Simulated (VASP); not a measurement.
# LaRu3: single point with PBE

LaRu3:

```xyz
4
Lattice="0.0000 3.6628 3.6628 3.6628 0.0000 3.6628 3.6628 3.6628 0.0000" Properties=species:S:1:pos:R:3 pbc="T T T"
Ru    3.6628    3.6628    3.6628
Ru    1.8314    1.8314    1.8314
Ru    5.4942    5.4942    5.4942
La    0.0000    0.0000    0.0000
```

```json
{
  "Program": "VASP 6.6.1",
  "Task": "single point",
  "Functional": "PBE",
  "Potentials or basis": "VASP PAW PBE potentials, release 64 (Ru_pv, La)",
  "Cutoff": "400 eV",
  "k mesh": "8 × 8 × 8",
  "Occupations": "fermi-dirac, width 0.1 eV",
  "Spin": "no spin polarisation",
  "Dipole correction": "no",
  "k mesh for the DOS": "12 × 12 × 12",
  "Occupations for the DOS": "tetrahedron",
  "Further INCAR settings": "ALGO = Normal; EDIFF = 1e-06"
}
```

The valence electrons inside the program's atomic spheres are Ru 12.17, 12.29 (each value once); La 8.51.

Levels at points of the mesh, in eV from the Fermi level:
```
           k point  band 25  band 26  band 27  band 28  band 29  band 30
(0.00, 0.00, 0.00)    -0.67     0.00     0.00     0.21     0.21     2.34
(0.50, 0.00, 0.00)    -1.20    -0.08    -0.08     0.26     0.26     0.81
(0.50, 0.50, 0.00)    -0.13    -0.11    -0.11     0.18     0.51     0.90
```

Run time: 3.1 min on 1 thread of Intel(R) Xeon(R) Platinum 8488C (Sapphire Rapids), on a shared host, peak memory 0.3 GiB.

Caveat: spin-orbit coupling is left out, which moves the levels of the heavy elements.
